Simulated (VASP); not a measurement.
A run of VASP 6.6.1 is set up as follows.

INCAR

```
SYSTEM = CdSe
PREC = Accurate
ENCUT = 500
EDIFF = 1E-6
ISMEAR = 0
SIGMA = 0.01
LREAL = .False.
LASPH = .True.
NELM = 200
ALGO = Normal
ISIF = 2
LWAVE = .False.
LCHARG = .False.
LNONCOLLINEAR = .True.
MAGMOM = 0 0 0 0 0 0
LORBIT = 11
LSORBIT = .True.
GGA_COMPAT = .False.
LORBMOM = .True.
GGA = PS
NBANDS = 30
```

KPOINTS

```
Automatic mesh
0
Gamma
  8 8 8
  0 0 0
```

POSCAR

```
CdSe
1.0
    0.0000000000      2.9498409621      3.1690168315
    2.9498409621      0.0000000000      3.1690168315
    2.9498409621      2.9498409621      0.0000000000
Cd Se
1 1
Direct
    0.0000000000      0.0000000000      0.0000000000
    0.2500000000      0.2500000000      0.2500000000
```

Potentials or basis: VASP PAW PBE potentials, release 64 (Cd, Se).

Command:

```bash
$ cat potpaw_PBE.64/Cd/POTCAR potpaw_PBE.64/Se/POTCAR > POTCAR
$ mpirun -np 1 vasp_ncl > vasp.out
```

Question: Estimate the pressure.

Answer: 1.3 GPa.

Question: Estimate the net moment.

Answer: 0.00 μB per cell.

Moments on the atoms (μB; x, y, z):
```
Cd  0.00 0.00 0.00
Se  0.00 0.00 0.00
```

Caveat: the PAW data sets were made with another functional, which shifts forces and pressure a little.

Run time: the PBEsol single point with spin-orbit coupling behind this (2 atoms in its input) took 7.4 min of wall time on one MPI rank of virtual AMD Turin. The host was shared with other jobs, which can slow a run.
